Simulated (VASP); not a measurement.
ThSb, 2 atoms in the cell. It takes space group Fm-3m (No. 225, cubic). Conventional cell: a = 6.297 Å, b = 6.297 Å, c = 6.297 Å, α = 90.00°, β = 90.00°, γ = 90.00°. Th (site symmetry m-3m) has 6 Sb at 3.15 Å within 4.1 Å. Within 4.1 Å of Sb (site symmetry m-3m) lie 6 Th at 3.15 Å. 

```yaml
Program: VASP 6.6.1
Task: single point
Functional: PBEsol
Potentials_or_basis: VASP PAW PBE potentials, release 64 (Th, Sb)
Cutoff: 500 eV
k_mesh: 9 × 9 × 9
Occupations: fermi-dirac, width 0.1 eV
Spin: no spin polarisation
Dipole_correction: no
Further_INCAR_settings: ALGO = Normal; EDIFF = 1e-06; NBANDS = 16
```

Potentials or basis: VASP PAW PBE potentials, release 64 (Th, Sb).

Command:

```console
$ cat potpaw_PBE.64/Th/POTCAR potpaw_PBE.64/Sb/POTCAR > POTCAR
$ mpirun -np 1 vasp_std > vasp.out
```

Hardware: 1 thread of AMD EPYC 7R43 64-Core Processor (Zen 3), with other jobs on the host.

**Question.** Estimate the wall time of this run.

**Answer.** It took 41 s on 1 thread of AMD EPYC 7R43 64-Core Processor (Zen 3), with other jobs on the host, peak memory 0.17 GiB. Counts: scf iterations 13, k points 35.
